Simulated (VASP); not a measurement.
A run of VASP 6.6.1 is set up as follows.

The input POSCAR:

```
Sr2ZrTiO6
1.0
    3.8914100000      0.0000000000      0.0000000000
    0.0000000000      3.8914100000      0.0000000000
    0.0000000000      0.0000000000      8.1472470000
Sr Ti Zr O
2 1 1 6
Direct
    0.0000000000      0.0000000000      0.0008680000
    0.0000000000      0.0000000000      0.4736740000
    0.5000000000      0.5000000000      0.2372710000
    0.5000000000      0.5000000000      0.7372710000
    0.5000000000      0.5000000000      0.9988080000
    0.5000000000      0.5000000000      0.4757340000
    0.0000000000      0.5000000000      0.2372710000
    0.0000000000      0.5000000000      0.7372710000
    0.5000000000      0.0000000000      0.2372710000
    0.5000000000      0.0000000000      0.7372710000
```

Contents of INCAR.step1:

```
SYSTEM = Sr2ZrTiO6
  PREC = Accurate
  ENCUT = 520
  EDIFF = 1E-5
  ISMEAR = -1
  SIGMA = 0.05
  LREAL = .False.
  LASPH = .True.
  NELM = 120
  ALGO = Normal
  ISIF = 2
  LWAVE = .True.
  NBANDS = 51
  GGA = PE
  GGA_COMPAT = .False.
```

File INCAR.step2:

```
SYSTEM = Sr2ZrTiO6
  PREC = Accurate
  ENCUT = 520
  EDIFF = 1E-6
  ISMEAR = -1
  SIGMA = 0.05
  LREAL = .False.
  LASPH = .True.
  NELM = 120
  ALGO = Normal
  ISIF = 2
  LWAVE = .False.
  LCHARG = .True.
  GGA = PE
  LHFCALC = .True.
  HFSCREEN = 0.2079
  PRECFOCK = Fast
  LELF = .True.
  LVHAR = .True.
  NBANDS = 51
  ISTART = 1
  GGA_COMPAT = .False.
```

The input KPOINTS:

```
Automatic mesh
0
Gamma
  4 4 1
  0 0 0
```

Potentials or basis: VASP PAW PBE potentials, release 64 (Sr_sv, Ti_sv, Zr_sv, O).

The run is started by

```bash
$ cat potpaw_PBE.64/Sr_sv/POTCAR potpaw_PBE.64/Ti_sv/POTCAR potpaw_PBE.64/Zr_sv/POTCAR potpaw_PBE.64/O/POTCAR > POTCAR
$ cp INCAR.step1 INCAR
$ mpirun -np 1 vasp_std > vasp.out
$ cp INCAR.step2 INCAR
$ mpirun -np 1 vasp_std > vasp.out
```

**Question.** Estimate the band gap on the k mesh.

**Answer.** 3.34 eV (least direct gap 3.58 eV).

**Question.** What does it give for the largest force?

**Answer.** 0.168 eV/Å.

Stress tensor (GPa, compression positive):
```
18.11  0.00  0.00
 0.00 18.11  0.00
 0.00  0.00  2.54
```

Caveat: the k points lie up to 0.77 Å⁻¹ apart; the PAW data sets were made with another functional, which shifts forces and pressure a little.

Run time: the HSE06 single point behind this (10 atoms in its input) took 48 min of wall time on one MPI rank of Intel Xeon 8259CL. The host was shared with other jobs.
